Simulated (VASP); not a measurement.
# TiTe: single point with PBE

TiTe:

```xyz
2
Lattice="3.4283 0.0000 0.0000 0.0000 3.4283 0.0000 0.0000 0.0000 3.4283" Properties=species:S:1:pos:R:3 pbc="T T T"
Ti    0.0000    0.0000    0.0000
Te    1.7141    1.7141    1.7141
```

The cell was generated, and may not be a known phase.

```yaml
Program: VASP 6.6.1
Task: single point
Functional: PBE
Potentials_or_basis: VASP PAW PBE potentials, release 64 (Ti_sv, Te)
Cutoff: 500 eV
k_mesh: 6 × 6 × 6
Occupations: gaussian, width 0.1 eV
Spin: no spin polarisation
Dipole_correction: no
Further_INCAR_settings: ALGO = Normal; EDIFF = 1e-06; NBANDS = 16
```

The pressure is 0.0 GPa. The band gap on the k mesh is zero (bands 9 and 10 overlap by 2.56 eV).

Levels at points of the mesh, in eV from the Fermi level:
```
           k point  band 7  band 8  band 9  band 10  band 11  band 12
(0.00, 0.00, 0.00)   -1.53   -1.06   -1.06    -1.06     1.05     1.05
(0.50, 0.00, 0.00)   -1.92   -1.92   -0.88     1.13     1.71     3.73
(0.50, 0.50, 0.00)   -5.56   -1.88    0.19     0.19     1.06     1.18
(0.50, 0.50, 0.50)   -5.51   -5.51    1.50     1.50     1.50     1.84
```

Run time: 29 s on 1 thread of Intel Xeon 8481C (shared host), peak memory 0.16 GiB.

Caveat: spin-orbit coupling is left out, which moves the levels of the heavy elements.
